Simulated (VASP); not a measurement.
# PbS (Cmcm) in VASP: single point with PBEsol

Aim: the single point of PbS with PBEsol.

All numbers are computed with VASP 6.6.1; they aren't measurements. Logs are shortened: lines on timing, memory, paths and dates and some standing lists are left out, and cuts for length are marked.

### 1 The cell of the first run

The structure is orthorhombic, space group Cmcm (No. 63). The conventional cell has a = 4.111 Å, b = 11.634 Å, c = 4.268 Å, α = 90.00°, β = 90.00°, γ = 90.00°. Within 3.8 Å of Pb (site symmetry m2m) lie 7 S at 2.70 to 3.73 Å and 2 Pb at 3.64 Å. Within 4.3 Å of S (site symmetry m2m) lie 7 Pb at 2.70 to 3.73 Å and 10 S at 3.91 to 4.27 Å.

### 2 Single point, PBEsol

Contents of POSCAR:

```
PbS
1.0
    2.0554605751     -5.8171216217      0.0000000000
    2.0554605751      5.8171216217      0.0000000000
    0.0000000000      0.0000000000      4.2684057435
Pb S
2 2
Direct
    0.8730525374      0.1269474626      0.7500000000
    0.1269474626      0.8730525374      0.2500000000
    0.6405897530      0.3594102470      0.7500000000
    0.3594102470      0.6405897530      0.2500000000
```

Contents of INCAR.step1:

```
SYSTEM = PbS
PREC = Accurate
ENCUT = 400
EDIFF = 1E-6
ISMEAR = 0
SIGMA = 0.02
LREAL = .FALSE.
LASPH = .TRUE.
NELM = 120
ALGO = Normal
ISIF = 2
LWAVE = .FALSE.
LCHARG = .TRUE.
GGA = PS
NBANDS = 28
GGA_COMPAT = .FALSE.
NEDOS = 2001
LORBIT = 11
```

Contents of KPOINTS.step1:

```
regular mesh
0
G
  8 8 6
  0 0 0
```

Contents of INCAR.step2:

```
SYSTEM = PbS
PREC = Accurate
ENCUT = 400
EDIFF = 1E-6
ISMEAR = -5
SIGMA = 0.02
LREAL = .FALSE.
LASPH = .TRUE.
NELM = 120
ALGO = Normal
ISIF = 2
LWAVE = .FALSE.
LCHARG = .FALSE.
GGA = PS
LORBIT = 11
NEDOS = 1001
ICHARG = 11
GGA_COMPAT = .FALSE.
```

Contents of KPOINTS.step2:

```
regular mesh
0
G
  12 12 9
  0 0 0
```

Potentials or basis: VASP PAW PBE potentials, release 64 (Pb_d, S).

On the command line:

```console
> cat potpaw_PBE.64/Pb_d/POTCAR potpaw_PBE.64/S/POTCAR > POTCAR
> cp INCAR.step1 INCAR
> cp KPOINTS.step1 KPOINTS
> mpirun -np 1 vasp_std > vasp.out
> cp INCAR.step2 INCAR
> cp KPOINTS.step2 KPOINTS
> mpirun -np 1 vasp_std > vasp.out
```

OUTCAR:

```text
SYSTEM = PbS
   PREC = Accurate
   ENCUT = 400
   EDIFF = 1E-6
   ISMEAR = -5
   LREAL = .FALSE.
   LASPH = .TRUE.
   NELM = 120
   ISIF = 2
   GGA = PS
   LORBIT = 11
   ICHARG = 11

 ion  position               nearest neighbor table
   1  0.873  0.127  0.750-   3 2.70   4 2.97   4 2.97   4 2.97   4 2.97   2 3.64   2 3.64   2 4.12
                             2 4.12   2 4.12   2 4.12
   2  0.127  0.873  0.250-   4 2.70   3 2.97   3 2.97   3 2.97   3 2.97   1 3.64   1 3.64   1 4.12
                             1 4.12   1 4.12   1 4.12
   3  0.641  0.359  0.750-   1 2.70   2 2.97   2 2.97   2 2.97   2 2.97
   4  0.359  0.641  0.250-   2 2.70   1 2.97   1 2.97   1 2.97   1 2.97

  LATTYP: Found a base centered orthorhombic cell.
 ALAT       =     4.1109211502
 B/A-ratio  =     2.8300818280
 C/A-ratio  =     1.0383088334

  Lattice vectors:

 A1 = (   2.0554605751,  -5.8171216217,   0.0000000000)
 A2 = (   2.0554605751,   5.8171216217,   0.0000000000)
 A3 = (   0.0000000000,   0.0000000000,   4.2684057435)

Analysis of symmetry for initial positions (statically):
=====================================================================
 Subroutine PRICEL returns:
 Original cell was already a primitive cell.

 Routine SETGRP: Setting up the symmetry group for a
 base centered orthorhombic supercell.

 Subroutine GETGRP returns: Found  8 space group operations
 (whereof  4 operations were pure point group operations)
 out of a pool of  8 trial point group operations.

The static configuration has the point symmetry C_2h.
 The point group associated with its full space group is D_2h.

Analysis of symmetry for dynamics (positions and initial velocities):
=====================================================================
 Subroutine PRICEL returns:
 Original cell was already a primitive cell.

 Routine SETGRP: Setting up the symmetry group for a
 base centered orthorhombic supercell.

 Subroutine GETGRP returns: Found  8 space group operations
 (whereof  4 operations were pure point group operations)
 out of a pool of  8 trial point group operations.

The dynamic configuration has the point symmetry C_2h.
 The point group associated with its full space group is D_2h.

 Subroutine INISYM returns: Found  8 space group operations
 (whereof  4 operations are pure point group operations),
 and found     1 'primitive' translations

----------------------------------------------------------------------------------------

                                     Primitive cell

  volume of cell :     102.0735

  direct lattice vectors                    reciprocal lattice vectors
     2.055460575 -5.817121622  0.000000000     0.243254483 -0.085953162  0.000000000
     2.055460575  5.817121622  0.000000000     0.243254483  0.085953162  0.000000000
     0.000000000  0.000000000  4.268405743     0.000000000  0.000000000  0.234279509

  length of vectors
     6.169588490  6.169588490  4.268405743     0.257993585  0.257993585  0.234279509

  position of ions in fractional coordinates (direct lattice)
     0.873052537  0.126947463  0.750000000
     0.126947463  0.873052537  0.250000000
     0.640589753  0.359410247  0.750000000
     0.359410247  0.640589753  0.250000000

  ion indices of the primitive-cell ions
   primitive index   ion index
                 1           1
                 2           2
                 3           3
                 4           4

----------------------------------------------------------------------------------------

 KPOINTS: regular mesh

Automatic generation of k-mesh.
 Grid dimensions read from file:
 generate k-points for:   12   12    9

 Generating k-lattice:

  Cartesian coordinates                     Fractional coordinates (reciprocal lattice)
     0.020271207 -0.007162764  0.000000000     0.083333333 -0.000000000  0.000000000
     0.020271207  0.007162764  0.000000000    -0.000000000  0.083333333  0.000000000
     0.000000000  0.000000000  0.026031057     0.000000000  0.000000000  0.111111111

  Length of vectors
     0.021499465  0.021499465  0.026031057

  Shift w.r.t. Gamma in fractional coordinates (k-lattice)
     0.000000000  0.000000000  0.000000000

 TETIRR: Found   1950 inequivalent tetrahedra from     7776

 Subroutine IBZKPT returns following result:
 ===========================================

 Found    215 irreducible k-points:

 Following reciprocal coordinates:
            Coordinates               Weight
  0.000000  0.000000  0.000000      1.000000
  0.083333 -0.000000  0.000000      4.000000
  0.166667 -0.000000  0.000000      4.000000
  0.250000 -0.000000  0.000000      4.000000
  0.333333 -0.000000  0.000000      4.000000
  0.416667 -0.000000  0.000000      4.000000
[... 16 lines left out ...]
  0.500000  0.166667  0.000000      4.000000
 -0.416667  0.166667  0.000000      4.000000
 [... further k-points ...]
   k-points           NKPTS =    215   k-points in BZ     NKDIM =    215   number of bands    NBANDS=     24
   number of dos      NEDOS =   1001   number of ions     NIONS =      4
   total plane-waves  NPLWV =  44800
   dimension x,y,z NGX =    40 NGY =   40 NGZ =   28
   dimension x,y,z NGXF=    80 NGYF=   80 NGZF=   56
   ions per type =               2   2
   NGX,Y,Z   is equivalent  to a cutoff of  10.78, 10.78, 10.91 a.u.
   NGXF,Y,Z  is equivalent  to a cutoff of  21.56, 21.56, 21.81 a.u.
 SYSTEM =  PbS
   PREC   = accura    normal or accurate (medium, high low for compatibility)
   ISTART =      0    job   : 0-new  1-cont  2-samecut
   ICHARG =     11    charge: 1-file 2-atom 10-const
   ISPIN  =      1    spin polarized calculation?
   LNONCOLLINEAR =      F non collinear calculations
   LSORBIT =      F    spin-orbit coupling
   LASPH  =      T    aspherical Exc in radial PAW
   ENCUT  =  400.0 eV  29.40 Ry    5.42 a.u.  10.06 10.06  6.96*2*pi/ulx,y,z
   NELM   =    120;   NELMIN=  2; NELMDL=  0     # of ELM steps
   EDIFF  = 0.1E-05   stopping-criterion for ELM
   LREAL  =      F    real-space projection
   EDIFFG = 0.1E-04   stopping-criterion for IOM
   NSW    =      0    number of steps for IOM
   IBRION =     -1    ionic relax: 0-MD 1-quasi-New 2-CG
   NFREE  =      0    steps in history (QN), initial steepest desc. (CG)
   ISIF   =      2    stress and relaxation
   ISYM   =      2    0-nonsym 1-usesym 2-fastsym
   POTIM  = 0.5000    time-step for ionic-motion
   TEBEG  =    0.0;   TEEND  =   0.0 temperature during run
   PSTRESS=    0.0 pullay stress
   NELECT =      40.0000    total number of electrons
   NUPDOWN=      -1.0000    fix difference up-down
   EMIN   =  10.00;   EMAX   =-10.00  energy-range for DOS
   EFERMI =   0.00;   METHOD = LEGACY
   ISMEAR =    -5;   SIGMA  =   0.02  broadening in eV -4-tet -1-fermi 0-gaus
   EFERMI_NEDOS =   21; number of points for ismear=-14 and -15
   IALGO  =     38    algorithm
   IMIX   =      4    mixing-type and parameters
     AMIX     =   0.40;   BMIX     =  1.00
     AMIX_MAG =   1.60;   BMIX_MAG =  1.00
  volume/ion in A,a.u.               =      25.52       172.21
  Fermi-wavevector in a.u.,A,eV,Ry     =   1.198001  2.263894 19.527167  1.435206
  Thomas-Fermi vector in A             =   2.333901
   LORBIT       =     11    0 simple, 1 ext, 2 COOP (PROOUT), +10 PAW based schemes
   GGA     = PS    functional components
   LHFCALC =     F    Hartree Fock is set to
   AEXX    =    0.0000 exact exchange contribution
   IVDW    =     0    specifies the selected vdW correction
   LEPSILON=     F    determine dielectric tensor
   LRPA    =     F    only Hartree local field effects (RPA)
 non-spin polarized calculation
 Fermi weights with tetrahedron method with Bloechl corrections
  energy-cutoff  :      400.00
  volume of cell :      102.07
 maximum number of plane-waves:      1878

 number of electron      40.0000020 magnetization

 Free energy of the ion-electron system (eV)
  ---------------------------------------------------
  ext. energy  EPLUGINS =         0.00000000
  ---------------------------------------------------
  free energy    TOTEN  =       -18.77566949 eV

  energy without entropy =      -18.77566949  energy(sigma->0) =      -18.77566949

 E-fermi :   5.2921     XC(G=0): -10.0163

 val. band max:        5.2899888405   @ k =   0.5000   0.5000   0.3333
 cond. band min:       6.3682902486   @ k =   0.2500   0.1667   0.0000
 fundamental gap:      1.0783014080
 Fermi energy:         5.2920645313

 k-point     1 :       0.0000    0.0000    0.0000
  band No.  band energies     occupation
      1     -11.0954      2.00000
      2     -10.9866      2.00000
      3     -10.9856      2.00000
      4     -10.9605      2.00000
      5     -10.9219      2.00000
      6     -10.9192      2.00000
[... 16 lines left out ...]
     23      10.2009      0.00000
     24      10.7524      0.00000

 k-point     2 :       0.0833   -0.0000    0.0000
  band No.  band energies     occupation
      1     -11.0905      2.00000
      2     -10.9857      2.00000
      3     -10.9830      2.00000
      4     -10.9563      2.00000
      5     -10.9254      2.00000
      6     -10.9201      2.00000
[... 16 lines left out ...]
     23      10.4542      0.00000
     24      10.5263      0.00000

 k-point     3 :       0.1667   -0.0000    0.0000
  band No.  band energies     occupation
      1     -11.0768      2.00000
      2     -10.9834      2.00000
      3     -10.9765      2.00000
      4     -10.9452      2.00000
      5     -10.9338      2.00000
      6     -10.9234      2.00000
[... 16 lines left out ...]
     23       9.6972      0.00000
     24      10.3419      0.00000
[... 514 lines left out ...]
 k-point    23 :       0.5000    0.1667    0.0000
  band No.  band energies     occupation
      1     -11.0241      2.00000
      2     -10.9758      2.00000
      3     -10.9730      2.00000
      4     -10.9556      2.00000
      5     -10.9412      2.00000
      6     -10.9293      2.00000
[... 16 lines left out ...]
     23       7.6329      0.00000
     24       8.3089      0.00000

 k-point    24 :      -0.4167    0.1667    0.0000
  band No.  band energies     occupation
      1     -11.0472      2.00000
      2     -10.9747      2.00000
      3     -10.9687      2.00000
      4     -10.9505      2.00000
      5     -10.9369      2.00000
      6     -10.9335      2.00000
[... 16 lines left out ...]
     23       8.3531      0.00000
     24       9.0110      0.00000

 [... further k-points ...]
[... 5 lines left out ...]
  --------------------------------------------------------------------------------------
  -------------------------------------------------------------------------------------
  Total       -0.5536232     -0.6116966     -0.6620931      0.0000000      0.0000000      0.0000000
  in kB       -8.6898421     -9.6013803    -10.3924194      0.0000000      0.0000000      0.0000000
  external PRESSURE =      -9.5612139 kB  Pullay stress =       0.0000000 kB

 VOLUME and BASIS-vectors are now :
 -----------------------------------------------------------------------------
  energy-cutoff  :      400.00
  volume of cell :      102.07
      direct lattice vectors                 reciprocal lattice vectors
     2.055460575 -5.817121622  0.000000000     0.243254483 -0.085953162  0.000000000
     2.055460575  5.817121622  0.000000000     0.243254483  0.085953162  0.000000000
     0.000000000  0.000000000  4.268405743     0.000000000  0.000000000  0.234279509

 POSITION                                       TOTAL-FORCE (eV/Angst)
 -----------------------------------------------------------------------------------
      2.05546     -4.34018      3.20130         0.000000      0.087536     -0.000000
      2.05546      4.34018      1.06710         0.000000     -0.087536      0.000000
      2.05546     -1.63566      3.20130         0.000000     -0.058721      0.000000
      2.05546      1.63566      1.06710         0.000000      0.058721      0.000000
 -----------------------------------------------------------------------------------
    total drift:                               -0.000000     -0.000000      0.000000

  FREE ENERGIE OF THE ION-ELECTRON SYSTEM (eV)
  ---------------------------------------------------
  free  energy   TOTEN  =       -18.7756694909 eV

  energy  without entropy=      -18.7756694909  energy(sigma->0) =      -18.77566949

 total charge

# of ion       s       p       d       tot
------------------------------------------
    1        1.445   0.556   9.844  11.845
    2        1.445   0.556   9.844  11.845
    3        1.346   2.313   0.000   3.659
    4        1.346   2.313   0.000   3.659
--------------------------------------------------
tot          5.582   5.738  19.688  31.008
```

Wall time 6.5 min (1 thread of Oxide Virtual Turin-like, shared host); peak memory 0.38 GiB.

Results:

```yaml
Valence_electrons_inside_the_program's_atomic_spheres: Pb 11.85; S 3.66
```

Caveat: the PAW data sets were made with another functional, which shifts forces and pressure a little; spin-orbit coupling is left out, which moves the levels of the heavy elements.
